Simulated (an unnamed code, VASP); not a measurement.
CdI2 in VASP and in the unnamed code

The input INCAR:

```
SYSTEM = CdI2
ALGO = Normal
EDIFF = 1E-8
ENCUT = 400
GGA = PE
GGA_COMPAT = .False.
ISIF = 2
ISMEAR = -1
LASPH = .True.
LCHARG = .False.
LEFG = .True.
LREAL = .False.
LWAVE = .False.
NBANDS = 49
NELM = 120
PREC = Accurate
SIGMA = 0.01
```

File KPOINTS:

```
k-points
0
Gamma
  8 8 2
  0 0 0
```

The input POSCAR:

```
CdI2
1.0
    4.2887031757      0.0000000000      0.0000000000
   -2.1443515879      3.7141258995      0.0000000000
    0.0000000000      0.0000000000     21.8468462900
Cd I
3 6
Direct
    0.6666666667      0.3333333333      0.3331202400
    0.3333333333      0.6666666667      0.6668797600
    0.0000000000      0.0000000000      0.0000000000
    0.3333333333      0.6666666667      0.0788668000
    0.3333333333      0.6666666667      0.4116957400
    0.6666666667      0.3333333333      0.9211332000
    0.6666666667      0.3333333333      0.5883042600
    0.0000000000      0.0000000000      0.2543953200
    0.0000000000      0.0000000000      0.7456046800
```

Input for the unnamed code:

```yaml
crystal:
  lattice:
    - [4.2887031757, 0.0, 0.0]
    - [-2.1443515879, 3.7141258995, 0.0]
    - [0.0, 0.0, 21.84684629]
  atoms:
    - { symbol: Cd, position: [0.6666666667, 0.3333333333, 0.33312024] }
    - { symbol: Cd, position: [0.3333333333, 0.6666666667, 0.66687976] }
    - { symbol: Cd, position: [0.0, 0.0, 0.0] }
    - { symbol: I, position: [0.3333333333, 0.6666666667, 0.0788668] }
    - { symbol: I, position: [0.3333333333, 0.6666666667, 0.41169574] }
    - { symbol: I, position: [0.6666666667, 0.3333333333, 0.9211332] }
    - { symbol: I, position: [0.6666666667, 0.3333333333, 0.58830426] }
    - { symbol: I, position: [0.0, 0.0, 0.25439532] }
    - { symbol: I, position: [0.0, 0.0, 0.74560468] }
kpoints:
  mp_grid: { grid: [8, 8, 2] }
scf:
  occupations: { method: fermi_dirac, width: 0.01 }
hamiltonian:
  xc: pbe
  pseudopotentials: { kind: paw }
output:
  forces: true
  stress: true
  populations: true
  efg: { quadrupole_moments_barn: { I: -0.68822 }, contact_densities: true }
```

Alike in both runs: task electric field gradients; functional PBE; k mesh 8 × 8 × 2; occupations fermi-dirac, width 0.01 eV; no spin polarisation.

|  | VASP | unnamed code |
| --- | --- | --- |
| version | VASP 6.6.1 | unnamed code |
| potentials or method | VASP PAW PBE potentials, release 64 (Cd, I) | plane-wave PAW, scalar-relativistic |
| plane-wave cutoff (eV) | 400 | 420 |
| valence electrons in the cell | 78 | 162 |

The unnamed code gave:

- gap on the k mesh at the Fermi level (eV): 2.31
- pressure (GPa): 0.6
- traceless stress, the component that is largest in VASP (GPa): -0.08
- rms of the force components (eV/Å): 0.023
- size of Vzz on the site where it differs most (V/Å²): 63.3

Problem. Estimate VASP's values.

Solution. gap on the k mesh at the Fermi level (eV): 2.30; pressure (GPa): 0.6; traceless stress, the component that is largest in VASP (GPa): -0.09; rms of the force components (eV/Å): 0.032; size of Vzz on the site where it differs most (V/Å²): 61.9.

Atom by atom the forces differ by 0.009 eV/Å (rms over components). With one functional, cell and mesh, what is left measures potentials, basis and numerics. VASP's potentials hold 78 valence electrons a cell and the unnamed code's 162, so a difference there can come from the potentials and not from the codes.

Neither program's run includes spin-orbit coupling.

Run times:

|  | VASP | unnamed code |
| --- | --- | --- |
| wall time | not given | 57 s |
| run on | 1 core | 1 thread |
| processor | Intel Xeon Platinum 8259CL (Skylake/Cascade Lake) | Arm Neoverse V1 |
| launch command | `mpirun -np 1 vasp_std > vasp.out` | `dft run input.yaml --threads 1 --pin off --max-ram 3072MiB --backend cpu --events-out ev --progress --plain --runs-dir out` |

Each run was timed once on a host shared with other jobs, which can slow it. A run may also have computed things that aren't shown. The unnamed code was a development build.
